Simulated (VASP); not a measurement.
Input of a VASP 6.6.1 run:

The input INCAR:

```
SYSTEM = Hf8AgO16
PREC = Accurate ; ENCUT = 520
EDIFF = 1E-6 ; ISMEAR = -1
SIGMA = 0.01 ; LREAL = .False.
LASPH = .True. ; NELM = 120
ALGO = Normal ; ISIF = 2
LWAVE = .False. ; LCHARG = .False.
NELECT = 186.0 ; NBANDS = 112
GGA_COMPAT = .False.
```

KPOINTS

```
Automatic mesh
0
Gamma
  1 1 1
  0.25 0.25 0.25
```

File POSCAR:

```
Hf8AgO16
1.0
   -0.8929106200      5.2124939800      5.2775973300
    4.2687115500      0.0000000000      5.2725637200
    5.1616221700      5.2124939800     -0.0050336100
Hf O Ag
8 16 1
Direct
    0.4487730500      0.2716042200     -0.0016907900
    0.9308645100      0.7595529600      0.5243468600
    0.0092992800      0.7810201400      0.9493155200
    0.5200922500      0.2780014400      0.4374086500
    0.0570436000      0.2352975100      0.4884962500
    0.5756549300      0.7318249900      0.9635731500
    0.4996053000      0.7165515000      0.5570829000
    0.9832654100      0.2272271900      0.0500550000
    0.1313188500      0.8432170900      0.6131942500
    0.6390479500      0.3437152800      0.0988459500
    0.1132732700      0.4105766000      0.1295330400
    0.6061408400      0.9186535700      0.6301433100
    0.3716764000      0.6569791100      0.8883053900
    0.8655635900      0.1548130100      0.3940107900
    0.3978122400      0.0816783600      0.3618866100
    0.9002976700      0.5817600600      0.8582998300
    0.3157664700      0.0573348000     -0.0184206700
    0.8040121600      0.5237857100      0.5558663300
    0.0422853800      0.1201820000      0.8032369200
    0.5948096400      0.6032635300      0.2869731800
    0.1993174600      0.4686127900      0.4567439400
    0.7011180000      0.9713646500      0.9457866500
    0.4590834700      0.3890252200      0.6836443400
    0.9464198700      0.8773552900      0.2010802700
    0.2689487000      0.8349075800      0.2892975100
```

Potentials or basis: VASP PAW LDA potentials, release 64 (Hf_pv, O, Ag).

Run with:

```console
$ cat potpaw_LDA.64/Hf_pv/POTCAR potpaw_LDA.64/O/POTCAR potpaw_LDA.64/Ag/POTCAR > POTCAR
$ mpirun -np 1 vasp_std > vasp.out
```

Problem. Estimate the largest force.

Solution. 0.570 eV/Å.

Forces in eV/Å, atoms in the order of the input:
```
Hf  -0.074 -0.239  0.049
Hf  -0.132 -0.173 -0.040
Hf   0.029 -0.076  0.165
Hf   0.009  0.046  0.125
Hf   0.085  0.204 -0.026
Hf   0.037  0.087  0.136
Hf  -0.087  0.120 -0.116
Hf  -0.036 -0.047 -0.141
O   -0.023 -0.226  0.072
O    0.153  0.000 -0.008
O   -0.176 -0.011  0.023
O   -0.243  0.114 -0.059
O   -0.255  0.087  0.079
O   -0.148 -0.024  0.036
O    0.169 -0.003 -0.063
O    0.200 -0.108 -0.096
O    0.235  0.345 -0.186
O    0.046  0.012  0.259
O    0.029 -0.103 -0.099
O    0.315 -0.388 -0.274
O    0.011 -0.080  0.005
O   -0.036  0.001 -0.214
O   -0.040  0.163  0.152
O   -0.048  0.116  0.209
Ag  -0.022  0.183  0.011
```

Caveat: the k points lie up to 0.55 Å⁻¹ apart; the cell carries a net charge on a neutralising background, which shifts energy and pressure.

The LDA single point behind this (25 atoms in its input) took 2.4 min of wall time on one MPI rank of Intel Xeon 8481C. The host was shared with other jobs.
